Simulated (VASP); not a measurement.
Here is a VASP 6.6.1 calculation.

Contents of INCAR:

```
SYSTEM = Al8H
PREC = Accurate
ENCUT = 520
EDIFF = 1E-6
ISMEAR = 0
SIGMA = 0.1
LREAL = Auto
LASPH = .True.
NELM = 100
ALGO = Normal
ISIF = 2
LWAVE = .False.
LCHARG = .False.
LDIPOL = .True.
IDIPOL = 3
DIPOL = 0.5 0.5 0.295
GGA = PE
NBANDS = 40
```

KPOINTS

```
Automatic mesh
0
Gamma
  5 4 1
  0 0 0
```

The input POSCAR:

```
Al8H
1.0
    5.7135165837      0.0000000000      0.0000000000
    0.0000000000      8.0801326415      0.0000000000
    0.0000000000      0.0000000000     22.2432786975
Al H
16 2
Direct
    0.2500000000      0.2500000000      0.1798296040
    0.2500000000      0.7500000000      0.1798296040
    0.7500000000      0.2500000000      0.1798296040
    0.7500000000      0.7500000000      0.1798296040
    0.0000000000      0.0000000000      0.2440458181
    0.0000000000      0.5000000000      0.2440458181
    0.5000000000      0.0000000000      0.2440458181
    0.5000000000      0.5000000000      0.2440458181
    0.2500000000      0.2500000000      0.3102598702
    0.2500000000      0.7500000000      0.3102598702
    0.7500000000      0.2500000000      0.3102598702
    0.7500000000      0.7500000000      0.3102598702
    0.0000000000      0.0000000000      0.3705963860
    0.0000000000      0.5000000000      0.3705963860
    0.5000000000      0.0000000000      0.3705963860
    0.5000000000      0.5000000000      0.3705963860
    0.7500000000     -0.1639824566      0.4483726897
    0.7500000000      0.1639824566      0.4483726897
```

Potentials or basis: VASP PAW PBE potentials, release 64 (Al, H).

The run is started by

```bash
$ cat potpaw_PBE.64/Al/POTCAR potpaw_PBE.64/H/POTCAR > POTCAR
$ mpirun -np 1 vasp_std > vasp.out
```

(1) Estimate the largest force.

(2) Estimate the band gap on the k mesh.

Answers

(1) 1.339 eV/Å.

(2) zero (bands 25 and 26 overlap by 0.46 eV).

The PBE single point behind this (18 atoms in its input) took 14 min (wall time) on one MPI rank of Intel Xeon Platinum 8375C (Ice Lake). The host was shared with other jobs, which can slow a run.
